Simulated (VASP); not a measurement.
A run of VASP 6.6.1 is set up as follows.

Contents of INCAR:

```
PREC = Accurate
ENCUT = 520
EDIFF = 1E-6
ISMEAR = 0
SIGMA = 0.1
LREAL = Auto
LASPH = T
NELM = 150
ALGO = Normal
ISIF = 2
LWAVE = F
LCHARG = T
ISPIN = 2
MAGMOM = 0 0 0 1 0 0 0 0 0 0 0 0 0 0 0 0
LORBIT = 11
LMAXMIX = 4
GGA = PE
LELF = T
LVHAR = T
NBANDS = 64
```

The input KPOINTS:

```
Automatic mesh
0
Gamma
  4 4 4
```

Contents of POSCAR:

```
K2ZnOsC6N6
1.0
    0.0000000000      5.0720000000      5.0720000000
    5.0720000000      0.0000000000      5.0720000000
    5.0720000000      5.0720000000      0.0000000000
K Zn Os C N
2 1 1 6 6
Direct
    0.2500000000      0.2500000000      0.2500000000
    0.7500000000      0.7500000000      0.7500000000
    0.0000000000      0.0000000000      0.0000000000
    0.5000000000      0.5000000000      0.5000000000
    0.8110212900      0.1889787100      0.1889787100
    0.1889787100      0.8110212900      0.1889787100
    0.1889787100      0.1889787100      0.8110212900
    0.1889787100      0.8110212900      0.8110212900
    0.8110212900      0.1889787100      0.8110212900
    0.8110212900      0.8110212900      0.1889787100
    0.6956821800      0.3043178200      0.3043178200
    0.3043178200      0.6956821800      0.3043178200
    0.3043178200      0.3043178200      0.6956821800
    0.3043178200      0.6956821800      0.6956821800
    0.6956821800      0.3043178200      0.6956821800
    0.6956821800      0.6956821800      0.3043178200
```

Potentials or basis: VASP PAW PBE potentials, release 64 (K_sv, Zn, Os, C, N).

The run is started by

```sh
$ cat potpaw_PBE.64/K_sv/POTCAR potpaw_PBE.64/Zn/POTCAR potpaw_PBE.64/Os/POTCAR potpaw_PBE.64/C/POTCAR potpaw_PBE.64/N/POTCAR > POTCAR
$ mpirun -np 1 vasp_std > vasp.out
```

Problem. Estimate the largest force.

Solution. 2.428 eV/Å.

Problem. Predict the band gap on the k mesh.

Solution. 2.47 eV (least direct gap 2.57 eV).

Forces on the atoms (eV/Å):
```
K    0.000  0.000  0.000
K    0.000  0.000  0.000
Zn   0.000  0.000  0.000
Os   0.000  0.000  0.000
C    2.428  0.000  0.000
C    0.000  2.428  0.000
C    0.000  0.000  2.428
C   -2.428  0.000  0.000
C    0.000 -2.428  0.000
C    0.000  0.000 -2.428
N    1.013  0.000  0.000
N    0.000  1.013  0.000
N    0.000  0.000  1.013
N   -1.013  0.000  0.000
N    0.000 -1.013  0.000
N    0.000  0.000 -1.013
```

Caveat: spin-orbit coupling is left out, which moves the levels of the heavy elements; forces of over 1 eV/Å act on the atoms, so gaps and moduli don't describe the material at rest. A k mesh can miss the band edges.

Run time: the PBE single point behind this (16 atoms in its input) needed 5.6 min on one MPI rank of AMD EPYC 9R45 (Zen 5). The host was shared with other jobs.
